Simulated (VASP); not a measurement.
# HClF2 (P6/mmm) in VASP: further runs, part 2 of 2

VASP 6.6.1. The steps go on from the part before.

**4. Single point, PBE+D3(BJ) (19.95 Å³/atom)**

This run uses another cell than the first one, of 19.95 Å³/atom.

INCAR

```
SYSTEM = HClF2
PREC = Accurate
ENCUT = 520
EDIFF = 1E-6
ISMEAR = 0
SIGMA = 0.02
LREAL = .FALSE.
LASPH = .TRUE.
NELM = 100
ALGO = Normal
ISIF = 2
LWAVE = .FALSE.
LCHARG = .FALSE.
GGA = PE
IVDW = 12
NBANDS = 19
```

KPOINTS

```
Automatic mesh
0
G
  12 12 6
  0 0 0
```

POSCAR

```
HClF2
1.0
    3.9008956138      0.0000000000      0.0000000000
   -1.9504478069      3.3782746991      0.0000000000
    0.0000000000      0.0000000000      6.0565532390
H Cl F
1 1 2
Direct
    0.0000000000      0.0000000000      0.5000000000
    0.0000000000      0.0000000000      0.0000000000
    0.0000000000      0.0000000000      0.3128153221
    0.0000000000      0.0000000000      0.6871846779
```

Potentials or basis: VASP PAW PBE potentials, release 64 (H, Cl, F).

Started as:

```bash
cat potpaw_PBE.64/H/POTCAR potpaw_PBE.64/Cl/POTCAR potpaw_PBE.64/F/POTCAR > POTCAR
mpirun -np 1 vasp_std > vasp.out
```

OUTCAR:

```text
SYSTEM = HClF2
   PREC = Accurate
   ENCUT = 520
   EDIFF = 1E-6
   ISMEAR = 0
   LREAL = .FALSE.
   LASPH = .TRUE.
   NELM = 100
   ISIF = 2
   GGA = PE
   IVDW = 12
 IVDW          = 12

 ion  position               nearest neighbor table
   1  0.000  0.000  0.500-   3 1.13   4 1.13
   2  0.000  0.000  0.000-   3 1.89   4 1.89
   3  0.000  0.000  0.313-   1 1.13   2 1.89
   4  0.000  0.000  0.687-   1 1.13   2 1.89

  LATTYP: Found a hexagonal cell.
 ALAT       =     3.9008956138
 C/A-ratio  =     1.5526058215

  Lattice vectors:

 A1 = (   3.9008956138,   0.0000000000,   0.0000000000)
 A2 = (  -1.9504478069,   3.3782746991,   0.0000000000)
 A3 = (   0.0000000000,   0.0000000000,   6.0565532390)

Analysis of symmetry for initial positions (statically):
=====================================================================
 Subroutine PRICEL returns:
 Original cell was already a primitive cell.

 Routine SETGRP: Setting up the symmetry group for a
 hexagonal supercell.

 Subroutine GETGRP returns: Found 24 space group operations
 (whereof 24 operations were pure point group operations)
 out of a pool of 24 trial point group operations.

The static configuration has the point symmetry D_6h.

Analysis of symmetry for dynamics (positions and initial velocities):
=====================================================================
 Subroutine PRICEL returns:
 Original cell was already a primitive cell.

 Routine SETGRP: Setting up the symmetry group for a
 hexagonal supercell.

 Subroutine GETGRP returns: Found 24 space group operations
 (whereof 24 operations were pure point group operations)
 out of a pool of 24 trial point group operations.

The dynamic configuration has the point symmetry D_6h.

 Subroutine INISYM returns: Found 24 space group operations
 (whereof 24 operations are pure point group operations),
 and found     1 'primitive' translations

----------------------------------------------------------------------------------------

                                     Primitive cell

  volume of cell :      79.8151

  direct lattice vectors                    reciprocal lattice vectors
     3.900895614  0.000000000  0.000000000     0.256351387  0.148004542  0.000000000
    -1.950447807  3.378274699  0.000000000     0.000000000  0.296009084  0.000000000
     0.000000000  0.000000000  6.056553239     0.000000000  0.000000000  0.165110412

  length of vectors
     3.900895614  3.900895614  6.056553239     0.296009084  0.296009084  0.165110412

  position of ions in fractional coordinates (direct lattice)
     0.000000000  0.000000000  0.500000000
     0.000000000  0.000000000  0.000000000
     0.000000000  0.000000000  0.312815322
     0.000000000  0.000000000  0.687184678

  ion indices of the primitive-cell ions
   primitive index   ion index
                 1           1
                 2           2
                 3           3
                 4           4

----------------------------------------------------------------------------------------

 KPOINTS: Automatic mesh

Automatic generation of k-mesh.
 Grid dimensions read from file:
 generate k-points for:   12   12    6

 Generating k-lattice:

  Cartesian coordinates                     Fractional coordinates (reciprocal lattice)
     0.021362616  0.012333712  0.000000000     0.083333333 -0.000000000  0.000000000
     0.000000000  0.024667424  0.000000000     0.000000000  0.083333333  0.000000000
     0.000000000  0.000000000  0.027518402     0.000000000  0.000000000  0.166666667

  Length of vectors
     0.024667424  0.024667424  0.027518402

  Shift w.r.t. Gamma in fractional coordinates (k-lattice)
     0.000000000  0.000000000  0.000000000

 Subroutine IBZKPT returns following result:
 ===========================================

 Found     76 irreducible k-points:

 Following reciprocal coordinates:
            Coordinates               Weight
  0.000000  0.000000  0.000000      1.000000
  0.083333  0.000000  0.000000      6.000000
  0.166667  0.000000  0.000000      6.000000
  0.250000  0.000000  0.000000      6.000000
  0.333333  0.000000  0.000000      6.000000
  0.416667  0.000000  0.000000      6.000000
[... 16 lines left out ...]
  0.250000  0.000000  0.166667     12.000000
  0.333333  0.000000  0.166667     12.000000
 [... further k-points ...]
   k-points           NKPTS =     76   k-points in BZ     NKDIM =     76   number of bands    NBANDS=     19
   number of dos      NEDOS =    301   number of ions     NIONS =      4
   total plane-waves  NPLWV =  43200
   dimension x,y,z NGX =    30 NGY =   30 NGZ =   48
   dimension x,y,z NGXF=    60 NGYF=   60 NGZF=   96
   ions per type =               1   1   2
   NGX,Y,Z   is equivalent  to a cutoff of  12.79, 12.79, 13.18 a.u.
   NGXF,Y,Z  is equivalent  to a cutoff of  25.57, 25.57, 26.35 a.u.
 SYSTEM =  HClF2
   PREC   = accura    normal or accurate (medium, high low for compatibility)
   ISTART =      0    job   : 0-new  1-cont  2-samecut
   ICHARG =      2    charge: 1-file 2-atom 10-const
   ISPIN  =      1    spin polarized calculation?
   LNONCOLLINEAR =      F non collinear calculations
   LSORBIT =      F    spin-orbit coupling
   LASPH  =      T    aspherical Exc in radial PAW
   ENCUT  =  520.0 eV  38.22 Ry    6.18 a.u.   7.25  7.25 11.26*2*pi/ulx,y,z
   NELM   =    100;   NELMIN=  2; NELMDL= -5     # of ELM steps
   EDIFF  = 0.1E-05   stopping-criterion for ELM
   LREAL  =      F    real-space projection
   EDIFFG = 0.1E-04   stopping-criterion for IOM
   NSW    =      0    number of steps for IOM
   IBRION =     -1    ionic relax: 0-MD 1-quasi-New 2-CG
   NFREE  =      0    steps in history (QN), initial steepest desc. (CG)
   ISIF   =      2    stress and relaxation
   ISYM   =      2    0-nonsym 1-usesym 2-fastsym
   POTIM  = 0.5000    time-step for ionic-motion
   TEBEG  =    0.0;   TEEND  =   0.0 temperature during run
   PSTRESS=    0.0 pullay stress
   NELECT =      22.0000    total number of electrons
   NUPDOWN=      -1.0000    fix difference up-down
   EMIN   =  10.00;   EMAX   =-10.00  energy-range for DOS
   EFERMI =   0.00;   METHOD = LEGACY
   ISMEAR =     0;   SIGMA  =   0.02  broadening in eV -4-tet -1-fermi 0-gaus
   EFERMI_NEDOS =   21; number of points for ismear=-14 and -15
   IALGO  =     38    algorithm
   IMIX   =      4    mixing-type and parameters
     AMIX     =   0.40;   BMIX     =  1.00
     AMIX_MAG =   1.60;   BMIX_MAG =  1.00
  volume/ion in A,a.u.               =      19.95       134.65
  Fermi-wavevector in a.u.,A,eV,Ry     =   1.065420  2.013352 15.444238  1.135119
  Thomas-Fermi vector in A             =   2.200971
   LORBIT       =      0    0 simple, 1 ext, 2 COOP (PROOUT), +10 PAW based schemes
   GGA     = PE    functional components
   LHFCALC =     F    Hartree Fock is set to
   AEXX    =    0.0000 exact exchange contribution
   IVDW    =    12    specifies the selected vdW correction
   LEPSILON=     F    determine dielectric tensor
   LRPA    =     F    only Hartree local field effects (RPA)
 non-spin polarized calculation
 Gauss-broadening in eV      SIGMA  =   0.02
  energy-cutoff  :      520.00
  volume of cell :       79.82
 maximum number of plane-waves:      2189
 NGX is ok and might be reduce to    30

 number of electron      21.9999989 magnetization

 Free energy of the ion-electron system (eV)
  ---------------------------------------------------
  ext. energy  EPLUGINS =         0.00000000
  ---------------------------------------------------
  free energy    TOTEN  =       -11.74995021 eV

  energy without entropy =      -11.74995021  energy(sigma->0) =      -11.74995021

 E-fermi :  -3.3588     XC(G=0):  -6.6567

 val. band max:       -3.4373226596   @ k =   0.0000   0.0000   0.5000
 cond. band min:      -2.1396646004   @ k =   0.0000   0.0000   0.5000
 fundamental gap:      1.2976580592
 Fermi energy:        -3.3587745859

 k-point     1 :       0.0000    0.0000    0.0000
  band No.  band energies     occupation
      1     -26.8293      2.00000
      2     -25.6714      2.00000
      3     -17.7262      2.00000
      4     -10.1092      2.00000
      5      -9.8166      2.00000
      6      -6.9572      2.00000
[... 505 lines left out ...]
      6      -7.2713      2.00000
[... 11 lines left out ...]
     18      10.8698      0.00000
     19      11.6899      0.00000

 [... further k-points ...]

------------------------ aborting loop because EDIFF is reached ----------------------------------------

 Edisp (eV)   -0.17120

 E8    (eV) :    -0.0449

  FORCE on cell =-STRESS in cart. coord.  units (eV):
  Direction    XX          YY          ZZ          XY          YZ          ZX
  --------------------------------------------------------------------------------------
  -------------------------------------------------------------------------------------
  Total      -0.18554    -0.18554    -0.15695     0.00000    -0.00000     0.00000
  in kB      -3.72439    -3.72439    -3.15052     0.00000    -0.00000     0.00000
  external pressure =       -3.53 kB  Pullay stress =        0.00 kB

 VOLUME and BASIS-vectors are now :
 -----------------------------------------------------------------------------
  energy-cutoff  :      520.00
  volume of cell :       79.82
      direct lattice vectors                 reciprocal lattice vectors
     3.900895614  0.000000000  0.000000000     0.256351387  0.148004542  0.000000000
    -1.950447807  3.378274699  0.000000000     0.000000000  0.296009084  0.000000000
     0.000000000  0.000000000  6.056553239     0.000000000  0.000000000  0.165110412

 POSITION                                       TOTAL-FORCE (eV/Angst)
 -----------------------------------------------------------------------------------
      0.00000      0.00000      3.02828         0.000000      0.000000      0.000000
      0.00000      0.00000      0.00000         0.000000      0.000000      0.000000
      0.00000      0.00000      1.89458        -0.000000     -0.000000     -0.082066
      0.00000      0.00000      4.16197        -0.000000      0.000000      0.082066
 -----------------------------------------------------------------------------------
    total drift:                                0.000000      0.000000      0.000000

  FREE ENERGIE OF THE ION-ELECTRON SYSTEM (eV)
  ---------------------------------------------------
  free  energy   TOTEN  =       -11.9211482892 eV

  energy  without entropy=      -11.9211482891  energy(sigma->0) =      -11.92114829
```

OSZICAR:

```text
N       E                     dE             d eps       ncg     rms          rms(c)
DAV:   1     0.134320289686E+03    0.13432E+03   -0.10818E+04  2896   0.992E+02
DAV:   2    -0.468234276099E+01   -0.13900E+03   -0.13485E+03  3734   0.239E+02
DAV:   3    -0.128817847002E+02   -0.81994E+01   -0.81679E+01  3328   0.596E+01
DAV:   4    -0.129468297266E+02   -0.65045E-01   -0.65022E-01  3790   0.608E+00
DAV:   5    -0.129473247756E+02   -0.49505E-03   -0.49503E-03  3417   0.518E-01    0.118E+01
DAV:   6    -0.118532826948E+02    0.10940E+01   -0.28262E+00  3445   0.150E+01    0.688E+00
DAV:   7    -0.117721360695E+02    0.81147E-01   -0.22599E-01  3185   0.359E+00    0.482E+00
DAV:   8    -0.117529215657E+02    0.19215E-01   -0.94622E-02  3665   0.233E+00    0.479E-01
DAV:   9    -0.117499198445E+02    0.30017E-02   -0.92823E-03  3359   0.826E-01    0.116E-01
DAV:  10    -0.117499199963E+02   -0.15178E-06   -0.66814E-04  3556   0.184E-01    0.132E-01
DAV:  11    -0.117499508648E+02   -0.30869E-04   -0.87912E-05  3244   0.104E-01    0.278E-02
DAV:  12    -0.117499493756E+02    0.14893E-05   -0.95916E-06  3671   0.253E-02    0.230E-02
DAV:  13    -0.117499502074E+02   -0.83187E-06   -0.93205E-07  2766   0.849E-03
   1 F= -.11921148E+02 E0= -.11921148E+02  d E =-.532482E-11
```

stdout:

```text
POSCAR found type information on POSCAR H ClF
 POSCAR found :  3 types and       4 ions
 scaLAPACK will be used
 LDA part: xc-table for (Slater+PW92), standard interpolation
 POSCAR, INCAR and KPOINTS ok, starting setup
 FFT: planning ... GRIDC
 FFT: planning ... GRID_SOFT
 FFT: planning ... GRID
 WAVECAR not read
 entering main loop
```

Run time: 46 s. Hardware: 1 thread of Intel Xeon 6975P-C (Granite Rapids), shared host; peak memory 0.26 GiB.

What came out:

```
Free energy                : -11.9211 eV
Pressure                   : -0.4 GPa
Largest force              : 0.082 eV/Å
Band gap on the k mesh     : 1.30 eV
Dispersion energy per atom : -0.043 eV
```

Forces on the atoms (eV/Å):
```
H    0.000  0.000  0.000
Cl   0.000  0.000  0.000
F    0.000  0.000 -0.082
F    0.000  0.000  0.082
```

A k mesh can miss the band edges.

**5. Single point, PBE+D3(BJ) (20.71 Å³/atom)**

This run uses another cell than the first one, of 20.71 Å³/atom.

INCAR

```
PREC     = Accurate       # precision mode
ENCUT    = 520            # plane-wave cutoff, eV
EDIFF    = 1E-6           # SCF threshold, eV
ISMEAR   = 0              # smearing method
SIGMA    = 0.02           # smearing width, eV
LREAL    = False          # projectors in reciprocal space
LASPH    = True           # aspherical terms in the spheres
NELM     = 80             # most SCF steps
ALGO     = Normal         # electronic algorithm
ISIF     = 2              # what is computed and relaxed
LWAVE    = False          # write WAVECAR
LCHARG   = False          # write CHGCAR
GGA      = PE             # functional
IVDW     = 12             # dispersion correction
NBANDS   = 19             # bands
```

KPOINTS

```
regular mesh
0
Gamma
  12 12 6
```

POSCAR

```
HClF2
1.0
    3.9725569586      0.0000000000      0.0000000000
   -1.9862784793      3.4403352442      0.0000000000
    0.0000000000      0.0000000000      6.0603924885
H Cl F
1 1 2
Direct
    0.0000000000      0.0000000000      0.5000000000
    0.0000000000      0.0000000000      0.0000000000
    0.0000000000      0.0000000000      0.3127812696
    0.0000000000      0.0000000000      0.6872187304
```

Started as:

```bash
cat potpaw_PBE.64/H/POTCAR potpaw_PBE.64/Cl/POTCAR potpaw_PBE.64/F/POTCAR > POTCAR
mpirun -np 1 vasp_std > vasp.out
```

Wall time 44 s (1 thread of Intel Xeon 6975P-C (Granite Rapids), shared host); peak memory 0.26 GiB.

It converged, with:

```yaml
Free_energy: -11.9178 eV
Pressure: -0.5 GPa
Largest_force: 0.072 eV/Å
Band_gap_on_the_k_mesh: 1.35 eV
Dispersion_energy_per_atom: -0.041 eV
```

Forces on the atoms (eV/Å):
```
H    0.000  0.000  0.000
Cl   0.000  0.000  0.000
F    0.000  0.000 -0.072
F    0.000  0.000  0.072
```

Levels at points of the mesh, in eV from the valence-band top:
| k point | band 7 | band 8 | band 9 | band 10 | band 11 | band 12 | band 13 | band 14 | band 15 | band 16 |
| --- | --- | --- | --- | --- | --- | --- | --- | --- | --- | --- |
| (0.00, 0.00, 0.00) | -3.49 | -2.64 | -2.64 | -0.14 | -0.14 | 3.25 | 6.37 | 9.47 | 10.51 | 12.94 |
| (0.50, 0.00, 0.00) | -3.58 | -2.82 | -2.68 | -0.86 | -0.30 | 3.37 | 9.15 | 9.71 | 11.39 | 11.51 |
| (0.00, 0.00, 0.50) | -3.10 | -3.10 | -2.92 | 0.00 | 0.00 | 1.35 | 7.37 | 7.53 | 13.09 | 13.09 |
| (0.50, 0.00, 0.50) | -3.19 | -3.18 | -2.89 | -0.64 | -0.15 | 1.53 | 9.72 | 9.75 | 10.62 | 11.84 |

**6. The runs side by side**

```tsv
cell	gap on the mesh (eV)	pressure (GPa)	largest force (eV/Å)
a = 3.790, b = 3.790, c = 6.054 Å, angles 90.0, 90.0, 120.0°, 4 atoms	1.20	-0.2	0.08
a = 3.846, b = 3.846, c = 6.055 Å, angles 90.0, 90.0, 120.0°, 4 atoms	1.25	-0.3	0.08
a = 3.901, b = 3.901, c = 6.057 Å, angles 90.0, 90.0, 120.0°, 4 atoms	1.30	-0.4	0.08
a = 3.973, b = 3.973, c = 6.060 Å, angles 90.0, 90.0, 120.0°, 4 atoms	1.35	-0.5	0.07
```

Alike in all rows: task single point; level PBE+D3(BJ); potentials or basis VASP PAW PBE potentials, release 64 (H, Cl, F); no spin polarisation; k mesh 12 × 12 × 6; cutoff (eV) 520; smearing gaussian 0.02 eV.

Total energies depend on the potentials used, so only differences within one code and one set of settings carry meaning.
